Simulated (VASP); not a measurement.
Here is a VASP 6.6.1 calculation.

File INCAR:

```
  PREC = Accurate
  ENCUT = 520
  EDIFF = 1E-7
  ISMEAR = -1
  SIGMA = 0.13605693000000002
  LREAL = F
  LASPH = T
  NELM = 100
  ALGO = Normal
  ISIF = 2
  LWAVE = F
  LCHARG = F
  GGA = PS
  NBANDS = 18
```

KPOINTS

```
Automatic mesh
0
Gamma
  11 11 11
```

POSCAR

```
Lu
1.0
    3.1281514874      0.0000000000      0.0000000000
    0.0000000000      3.1281514874      0.0000000000
    0.0000000000      0.0000000000      3.1281514874
Lu
1
Direct
    0.0000000000      0.0000000000      0.0000000000
```

Potentials or basis: VASP PAW PBE potentials, release 64 (Lu).

Command:

```bash
$ cat potpaw_PBE.64/Lu/POTCAR > POTCAR
$ mpirun -np 1 vasp_std > vasp.out
```

Task: What does it give for the band gap on the k mesh?

Result: Zero (an odd number of electrons rules out a gap without spin polarisation).

Task: Predict the pressure.

Result: 0.2 GPa.

Caveat: the PAW data sets were made with another functional, which shifts forces and pressure a little; spin-orbit coupling is left out, which moves the levels of the heavy elements.

The PBEsol single point behind this took 12 s (wall time) on one MPI rank of Intel Xeon Platinum 8488C (Sapphire Rapids). The host was shared with other jobs, which can slow a run.
